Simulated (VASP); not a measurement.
# PbSe: single point with PBE

PbSe:

```
CELL_PARAMETERS angstrom
0.00000 3.10813 3.10813
3.10813 0.00000 3.10813
3.10813 3.10813 0.00000
ATOMIC_POSITIONS crystal
Pb 0.50000 0.50000 0.50000
Se 0.00000 0.00000 0.00000
```

| Quantity | Value |
| --- | --- |
| Program | VASP 6.6.1 |
| Task | single point |
| Functional | PBE |
| Potentials or basis | VASP PAW PBE potentials, release 64 (Pb_d, Se) |
| Cutoff | 520 eV |
| k mesh | 6 × 6 × 6 |
| Occupations | gaussian, width 0.05 eV |
| Spin | no spin polarisation |

```
Pressure               : 0.0 GPa
Band gap on the k mesh : 0.44 eV
```

Levels at points of the mesh, in eV from the valence-band top:
```tsv
k point	band 8	band 9	band 10	band 11	band 12	band 13
(0.00, 0.00, 0.00)	-1.64	-1.64	-1.64	4.64	4.64	4.64
(0.50, 0.00, 0.00)	-1.26	-1.26	0.00	0.44	1.83	1.83
(0.50, 0.50, 0.00)	-4.57	-2.92	-2.92	3.92	5.47	5.47
```

It took 9.5 s on 1 thread of Intel(R) Xeon(R) 6975P-C (Granite Rapids), with other jobs on the host, peak memory 0.2 GiB.

Caveat: spin-orbit coupling is left out, which moves the levels of the heavy elements. A k mesh can miss the band edges.
